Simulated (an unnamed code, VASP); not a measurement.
## CaBeF2 in VASP and in the unnamed code

```
Ca Be F
1.0
     0.00000    4.02640    4.02640
     4.02640    0.00000    4.02640
     4.02640    4.02640    0.00000
Ca Be F
2 2 4
Direct
  0.50000 0.50000 0.50000
  0.75000 0.75000 0.75000
  0.00000 0.00000 0.00000
  0.25000 0.25000 0.25000
  0.62500 0.12500 0.12500
  0.12500 0.62500 0.12500
  0.12500 0.12500 0.62500
  0.12500 0.12500 0.12500
```

Alike in both runs: functional PBE; k mesh 8 × 8 × 8; occupations gaussian, width 0.1 eV; no spin polarisation.

The unnamed code relaxed the structure, and its values are those at the end. VASP's run is a single point on that final structure, the one shown.

|  | VASP | unnamed code |
| --- | --- | --- |
| version | VASP 6.6.1 | unnamed code |
| potentials or method | VASP PAW PBE potentials, release 64 (Ca_sv, Be, F) | scalar-relativistic, plane waves, PAW |
| plane-wave cutoff (eV) | 520 | 420 |
| valence electrons in the cell | 52 | 52 |

```tsv
	VASP	unnamed code	unnamed code less VASP
gap on the k mesh at the Fermi level (eV)	none	none	-
pressure (GPa)	-0.1	0.0	+0.08
```

A gap of «none» marks a metal or a gap that the smearing closes.

Cost of the runs:

- unnamed code: 25 s of wall time on 1 thread of an Arm Neoverse V2, started by `dft run input.yaml --threads 1 --pin off --max-ram 2048MiB --backend cpu --events-out ev --progress --plain --runs-dir out`.

Each run was timed once on a shared host, so it is rough. The unnamed code's time covers its whole relaxation, of 4 steps. The unnamed code was a development build.
